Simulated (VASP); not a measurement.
Crystal: HgS (Metacinnabar).

```
Hg S
1.0
     0.00000    2.92585    2.92585
     2.92585    0.00000    2.92585
     2.92585    2.92585    0.00000
Hg S
1 1
Direct
  0.00000 0.00000 0.00000
  0.75000 0.75000 0.75000
```

| Quantity | Value |
| --- | --- |
| Program | VASP 6.6.1 |
| Task | relaxation of cell and atoms |
| Functional | revPBE |
| Potentials or basis | VASP PAW PBE potentials, release 64 (Hg, S) |
| Cutoff | 500 eV |
| k mesh | 8 × 8 × 8 |
| Occupations | fermi-dirac, width 0.05 eV |
| Spin | no spin polarisation |

At the start: pressure 6.2 GPa; volume 25.05 Å³/atom.

How do energy, volume and symmetry change on relaxing?

Over 3 steps the energy falls by 48.8 meV/atom and the volume is 27.84 Å³/atom (+11.2 %); space group F-43m (No. 216, to 0.05 Å).

Step by step:
```csv
step,energy change (eV),largest force (eV/Å),pressure (GPa),volume (Å³)
1,0.0000,0.0000,6.18,50.09
2,-0.0906,0.0000,-1.25,57.44
3,-0.0975,0.0000,0.02,55.68
```

Final structure:
```yaml
crystal:
  lattice:
    - [0.00000, 3.03084, 3.03084]
    - [3.03084, 0.00000, 3.03084]
    - [3.03084, 3.03084, 0.00000]
  atoms:
    - { symbol: Hg, position: [0.00000, 0.00000, 0.00000] }
    - { symbol: S, position: [0.75000, 0.75000, 0.75000] }
```

Caveat: the PAW data sets were made with another functional, which shifts forces and pressure a little; the volume moved by +11 % from the deposited cell, more than functionals usually miss.

Timing: the revPBE cell relaxation behind this (2 atoms in its input) took 38 s (wall time) on one MPI rank of Intel Xeon Platinum 8488C (Sapphire Rapids). Command: `mpirun -np 1 vasp_std > vasp.out`. The host was shared with other jobs, which can slow a run.
